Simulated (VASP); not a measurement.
# TaGe4Pt (P-3m1) in VASP: single point with PBE

Aim: the single point of TaGe4Pt with PBE.

Program: VASP 6.6.1. These are calculated values, not measurements. Logs are shortened: lines on timing, memory, paths and dates and some standing lists are left out, and cuts for length are marked.

## (1) The cell of the first run

Symmetry: P-3m1, No. 164, trigonal system. The conventional cell has a = 4.718 Å, b = 4.718 Å, c = 5.619 Å, α = 90.00°, β = 90.00°, γ = 120.00°. Ta (site symmetry -3m) has 12 Ge at 2.74 to 3.57 Å and 2 Pt at 2.81 Å within 3.6 Å. Ge (site symmetry 3m) has 8 Ge at 2.64 to 3.36 Å and 3 Ta at 2.74 Å within 3.5 Å. Within 3.6 Å of Ge (site symmetry 3m) lie 8 Ge at 2.64 to 3.36 Å and 3 Pt at 2.77 Å and 3 Ta at 3.57 Å. Pt (site symmetry -3m) has 12 Ge at 2.77 to 3.68 Å and 2 Ta at 2.81 Å within 3.7 Å.

The cell was generated, and may not be a known phase.

## (2) Single point, PBE

The input, INCAR:

```
SYSTEM = TaGe4Pt
PREC = Accurate
ENCUT = 500
EDIFF = 1E-6
ISMEAR = 0
SIGMA = 0.2
LREAL = .FALSE.
LASPH = .TRUE.
NELM = 120
ALGO = Normal
ISIF = 2
LWAVE = .FALSE.
LCHARG = .TRUE.
GGA = PE
LELF = .TRUE.
LVHAR = .TRUE.
NBANDS = 48
GGA_COMPAT = .FALSE.
```

The input, KPOINTS:

```
regular mesh
0
G
  4 4 3
  0 0 0
```

The input, POSCAR:

```
TaGe4Pt
1.0
    4.7181818609     -0.0000000029      0.0000000000
   -2.3590909279      4.0860653526      0.0000000000
    0.0000000000      0.0000000000      5.6190962205
Ta Ge Pt
1 4 1
Direct
    0.0000000000      0.0000000000      0.5000000000
    0.3333333333      0.6666666667      0.4409716885
    0.6666666667      0.3333333333      0.5590283115
    0.3333333333      0.6666666667      0.9100557666
    0.6666666667      0.3333333333      0.0899442334
    0.0000000000      0.0000000000      0.0000000000
```

Potentials or basis: VASP PAW PBE potentials, release 64 (Ta_pv, Ge_d, Pt).

On the command line:

```
> cat potpaw_PBE.64/Ta_pv/POTCAR potpaw_PBE.64/Ge_d/POTCAR potpaw_PBE.64/Pt/POTCAR > POTCAR
> mpirun -np 1 vasp_std > vasp.out
```

OUTCAR:

```text
SYSTEM = TaGe4Pt
   PREC = Accurate
   ENCUT = 500
   EDIFF = 1E-6
   ISMEAR = 0
   LREAL = .FALSE.
   LASPH = .TRUE.
   NELM = 120
   ISIF = 2
   GGA = PE

 ion  position               nearest neighbor table
   1  0.000  0.000  0.500-   2 2.74   3 2.74   2 2.74   3 2.74   3 2.74   2 2.74   6 2.81   6 2.81

   2  0.333  0.667  0.441-   4 2.64   1 2.74   1 2.74   1 2.74   3 2.80   3 2.80   3 2.80
   3  0.667  0.333  0.559-   5 2.64   1 2.74   1 2.74   1 2.74   2 2.80   2 2.80   2 2.80
   4  0.333  0.667  0.910-   2 2.64   6 2.77   6 2.77   6 2.77   5 2.91   5 2.91   5 2.91
   5  0.667  0.333  0.090-   3 2.64   6 2.77   6 2.77   6 2.77   4 2.91   4 2.91   4 2.91
   6  0.000  0.000  0.000-   4 2.77   5 2.77   4 2.77   5 2.77   5 2.77   4 2.77   1 2.81   1 2.81

  LATTYP: Found a hexagonal cell.
 ALAT       =     4.7181818609
 C/A-ratio  =     1.1909452383

  Lattice vectors:

 A1 = (   4.7181818609,  -0.0000000029,   0.0000000000)
 A2 = (  -2.3590909279,   4.0860653526,   0.0000000000)
 A3 = (   0.0000000000,   0.0000000000,   5.6190962205)

Analysis of symmetry for initial positions (statically):
=====================================================================
 Subroutine PRICEL returns:
 Original cell was already a primitive cell.

 Routine SETGRP: Setting up the symmetry group for a
 hexagonal supercell.

 Subroutine GETGRP returns: Found 12 space group operations
 (whereof 12 operations were pure point group operations)
 out of a pool of 24 trial point group operations.

The static configuration has the point symmetry D_3d.

Analysis of symmetry for dynamics (positions and initial velocities):
=====================================================================
 Subroutine PRICEL returns:
 Original cell was already a primitive cell.

 Routine SETGRP: Setting up the symmetry group for a
 hexagonal supercell.

 Subroutine GETGRP returns: Found 12 space group operations
 (whereof 12 operations were pure point group operations)
 out of a pool of 24 trial point group operations.

The dynamic configuration has the point symmetry D_3d.

 Subroutine INISYM returns: Found 12 space group operations
 (whereof 12 operations are pure point group operations),
 and found     1 'primitive' translations

----------------------------------------------------------------------------------------

[... 85 lines left out ...]
   LREAL  =      F    real-space projection
   EDIFFG = 0.1E-04   stopping-criterion for IOM
   NSW    =      0    number of steps for IOM
   IBRION =     -1    ionic relax: 0-MD 1-quasi-New 2-CG
   NFREE  =      0    steps in history (QN), initial steepest desc. (CG)
   ISIF   =      2    stress and relaxation
   ISYM   =      2    0-nonsym 1-usesym 2-fastsym
   POTIM  = 0.5000    time-step for ionic-motion
   TEBEG  =    0.0;   TEEND  =   0.0 temperature during run
   PSTRESS=    0.0 pullay stress
   NELECT =      77.0000    total number of electrons
   NUPDOWN=      -1.0000    fix difference up-down
   EMIN   =  10.00;   EMAX   =-10.00  energy-range for DOS
   EFERMI =   0.00;   METHOD = LEGACY
   ISMEAR =     0;   SIGMA  =   0.20  broadening in eV -4-tet -1-fermi 0-gaus
   EFERMI_NEDOS =   21; number of points for ismear=-14 and -15
   IALGO  =     38    algorithm
   IMIX   =      4    mixing-type and parameters
     AMIX     =   0.40;   BMIX     =  1.00
     AMIX_MAG =   1.60;   BMIX_MAG =  1.00
  volume/ion in A,a.u.               =      18.05       121.84
  Fermi-wavevector in a.u.,A,eV,Ry     =   1.461020  2.760928 29.042729  2.134580
  Thomas-Fermi vector in A             =   2.577401
   LORBIT       =      0    0 simple, 1 ext, 2 COOP (PROOUT), +10 PAW based schemes
   GGA     = PE    functional components
   LHFCALC =     F    Hartree Fock is set to
   AEXX    =    0.0000 exact exchange contribution
   IVDW    =     0    specifies the selected vdW correction
   LEPSILON=     F    determine dielectric tensor
   LRPA    =     F    only Hartree local field effects (RPA)
 non-spin polarized calculation
 Gauss-broadening in eV      SIGMA  =   0.20
  energy-cutoff  :      500.00
  volume of cell :      108.33
 maximum number of plane-waves:      2763
 NGX is ok and might be reduce to    36

 number of electron      77.0000015 magnetization

 Free energy of the ion-electron system (eV)
  ---------------------------------------------------
  ext. energy  EPLUGINS =         0.00000000
  ---------------------------------------------------
  free energy    TOTEN  =       -35.22158453 eV

  energy without entropy =      -35.16209640  energy(sigma->0) =      -35.19184047

 E-fermi :   7.1681     XC(G=0): -11.8111

 val. band max:        7.0863465658   @ k =   0.2500   0.0000   0.3333
 cond. band min:       7.2271171236   @ k =   0.2500   0.0000   0.0000
 fundamental gap:      0.1407705578
 Fermi energy:         7.1681393883

 k-point     1 :       0.0000    0.0000    0.0000
  band No.  band energies     occupation
      1     -27.7132      2.00000
      2     -27.5292      2.00000
      3     -27.5292      2.00000
      4     -17.5116      2.00000
      5     -17.5116      2.00000
      6     -17.5005      2.00000
[... 448 lines left out ...]
     47      11.9675      0.00000
     48      12.3298      0.00000

------------------------ aborting loop because EDIFF is reached ----------------------------------------

  FORCE on cell =-STRESS in cart. coord.  units (eV):
  Direction    XX          YY          ZZ          XY          YZ          ZX
  --------------------------------------------------------------------------------------
  -------------------------------------------------------------------------------------
  Total        0.0881958      0.0881958      0.0006760      0.0000000     -0.0000000     -0.0000000
  in kB        1.3044031      1.3044031      0.0099980      0.0000000     -0.0000000     -0.0000000
  external PRESSURE =       0.8729347 kB  Pullay stress =       0.0000000 kB

 VOLUME and BASIS-vectors are now :
 -----------------------------------------------------------------------------
  energy-cutoff  :      500.00
  volume of cell :      108.33
      direct lattice vectors                 reciprocal lattice vectors
     4.718181861 -0.000000003  0.000000000     0.211946048  0.122367108  0.000000000
    -2.359090928  4.086065353  0.000000000     0.000000000  0.244734216  0.000000000
     0.000000000  0.000000000  5.619096221     0.000000000  0.000000000  0.177964562

 POSITION                                       TOTAL-FORCE (eV/Angst)
 -----------------------------------------------------------------------------------
      0.00000      0.00000      2.80955         0.000000      0.000000      0.000000
      0.00000      2.72404      2.47786         0.000000     -0.000000     -0.004139
      2.35909      1.36202      3.14123         0.000000      0.000000      0.004139
      0.00000      2.72404      5.11369        -0.000000      0.000000     -0.008615
      2.35909      1.36202      0.50541         0.000000     -0.000000      0.008615
      0.00000      0.00000      0.00000         0.000000      0.000000      0.000000
 -----------------------------------------------------------------------------------
    total drift:                               -0.000000      0.000000      0.000000

  FREE ENERGIE OF THE ION-ELECTRON SYSTEM (eV)
  ---------------------------------------------------
  free  energy   TOTEN  =       -35.2215845315 eV

  energy  without entropy=      -35.1620964005  energy(sigma->0) =      -35.19184047
```

stdout:

```text
POSCAR found type information on POSCAR TaGePt
 POSCAR found :  3 types and       6 ions
 scaLAPACK will be used
 LDA part: xc-table for (Slater+PW92), standard interpolation
 POSCAR, INCAR and KPOINTS ok, starting setup
 FFT: planning ... GRIDC
 FFT: planning ... GRID_SOFT
 FFT: planning ... GRID
 WAVECAR not read
 entering main loop
```

Run time: 62 s. Hardware: 1 thread of Intel Xeon (Emerald Rapids), shared host; peak memory 0.24 GiB.

Results:

```yaml
Free_energy: -35.2216 eV
Pressure: 0.1 GPa
Largest_force: 0.009 eV/Å
Band_gap_on_the_k_mesh: zero (an odd number of electrons rules out a gap without spin polarisation)
```

Forces in eV/Å, atoms in the order of the input:
```
Ta   0.000  0.000  0.000
Ge   0.000  0.000 -0.004
Ge   0.000  0.000  0.004
Ge   0.000  0.000 -0.009
Ge   0.000  0.000  0.009
Pt   0.000  0.000  0.000
```

Stress tensor (GPa, compression positive):
```
0.13 0.00 0.00
0.00 0.13 0.00
0.00 0.00 0.00
```

Caveat: the k points lie up to 0.38 Å⁻¹ apart, too coarse for converged energies and pressures of a metal; spin-orbit coupling is left out, which moves the levels of the heavy elements; an odd number of electrons without spin polarisation forces a metal; a magnetic or distorted state may lie lower.

The gap in the log of VASP goes by the Fermi energy; the results here count the filled bands.